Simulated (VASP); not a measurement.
TePtS, a slab with vacuum:

```xyz
3
Lattice="3.7734 0.0000 0.0000 -1.8867 3.2352 0.0000 0.0000 0.0000 30.1058" Properties=species:S:1:pos:R:3 pbc="T T T"
Pt    0.0000    0.0014    9.0792
S     0.0000    2.1628   10.2906
Te    1.8867    1.0710    7.6302
```

This cell differs from its parent crystal: uniaxial y strain -1.0%.

Base run:

| Property | Result |
| --- | --- |
| Program | VASP 6.6.1 |
| Functional | r2SCAN |
| Potentials or basis | VASP PAW PBE potentials, release 64 (Pt, S, Te) |
| Cutoff | 520 eV |
| k mesh | 12 × 12 × 1 |
| Occupations | gaussian, width 0.01 eV |
| Spin | no spin polarisation |

Its results: band gap on the k mesh 1.03 eV (least direct gap 1.58 eV); largest force 0.019 eV/Å.

Q: The run is repeated on the same cell with these changes: functional from r2SCAN to PBE; occupations from gaussian, width 0.01 eV to fermi-dirac, width 0.02 eV. What comes out?

A: Band gap on the k mesh 0.88 eV (least direct gap 1.40 eV); largest force 0.231 eV/Å.

Caveats: spin-orbit coupling is left out, which moves the levels of the heavy elements; the PAW data sets were made with another functional, which shifts forces and pressure a little (at least some runs).

A k mesh can miss the band edges.

Wall-clock times with 3 atoms in the input: PBE single point, 14 min on one MPI rank of Intel Xeon 8259CL; r2SCAN single point, 17 min on one MPI rank of AMD EPYC 7R13 (Zen 3). Launch command: `mpirun -np 1 vasp_std > vasp.out`. Each time covers all that its run computed. The hosts were shared, so the times are rough.
